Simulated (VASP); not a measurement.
**Al2O3: vibrations by perturbation theory with PBE**

Crystal: Al2O3.

```
Al O
1.0
     2.40441    1.38819    4.37463
    -2.40441    1.38819    4.37463
     0.00000   -2.77637    4.37463
Al O
4 6
Direct
  0.35215 0.35215 0.35215
  0.14785 0.14785 0.14785
  0.64785 0.64785 0.64785
  0.85215 0.85215 0.85215
  0.55618 0.94382 0.25000
  0.25000 0.55618 0.94382
  0.94382 0.25000 0.55618
  0.44382 0.05618 0.75000
  0.75000 0.44382 0.05618
  0.05618 0.75000 0.44382
```

```yaml
Program: VASP 6.6.1
Task: vibrations by perturbation theory
Functional: PBE
Potentials_or_basis: VASP PAW PBE potentials, release 64 (Al, O)
Cutoff: 520 eV
k_mesh: 6 × 6 × 6
Occupations: gaussian, width 0.01 eV
Spin: no spin polarisation
Dipole_correction: no
Further_INCAR_settings: ALGO = Normal; EDIFF = 1e-08; NBANDS = 35; IBRION = 8; NSW = 1
```

```json
{
  "Electronic dielectric tensor (diagonal)": "3.27, 3.27, 3.24",
  "Born charges (mean of the diagonal)": "Al +2.97; O -1.98 e",
  "Highest phonon frequency at Γ, LO-TO splitting left out": "719 cm⁻¹"
}
```

Phonon frequencies in cm⁻¹ (negative: imaginary):
```csv
q point,frequencies
"(0.000, 0.000, 0.000)",0 0 0 286 360 360 363 363 375 396 407 407 416 416 426 426 512 539 539 550 550 552 577 603 603 611 664 715 715 719
```

Electronic dielectric tensor:
```
3.27 0.00 0.00
0.00 3.27 0.00
0.00 0.00 3.24
```

Born effective charge tensors (e):
atom 1, Al
```
 2.98 -0.03  0.00
 0.03  2.98  0.00
 0.00  0.00  2.95
```
atom 2, Al
```
 2.98  0.03  0.00
-0.03  2.98  0.00
 0.00  0.00  2.95
```
atom 3, Al
```
 2.98 -0.03  0.00
 0.03  2.98  0.00
 0.00  0.00  2.95
```
atom 4, Al
```
 2.98  0.03  0.00
-0.03  2.98  0.00
 0.00  0.00  2.95
```
atom 5, O
```
-2.09  0.00  0.00
 0.00 -1.89  0.27
 0.00  0.36 -1.97
```
atom 6, O
```
-1.94  0.09 -0.23
 0.09 -2.04 -0.13
-0.31 -0.18 -1.97
```
atom 7, O
```
-1.94 -0.09  0.23
-0.09 -2.04 -0.13
 0.31 -0.18 -1.97
```
atom 8, O
```
-2.09  0.00  0.00
 0.00 -1.89  0.27
 0.00  0.36 -1.97
```
atom 9, O
```
-1.94  0.09 -0.23
 0.09 -2.04 -0.13
-0.31 -0.18 -1.97
```
atom 10, O
```
-1.94 -0.09  0.23
-0.09 -2.04 -0.13
 0.31 -0.18 -1.97
```

Run time: 11 min on 4 MPI ranks on AMD EPYC 9R45 96-Core Processor (Zen 5) (shared host), peak memory 0.82 GiB a rank.
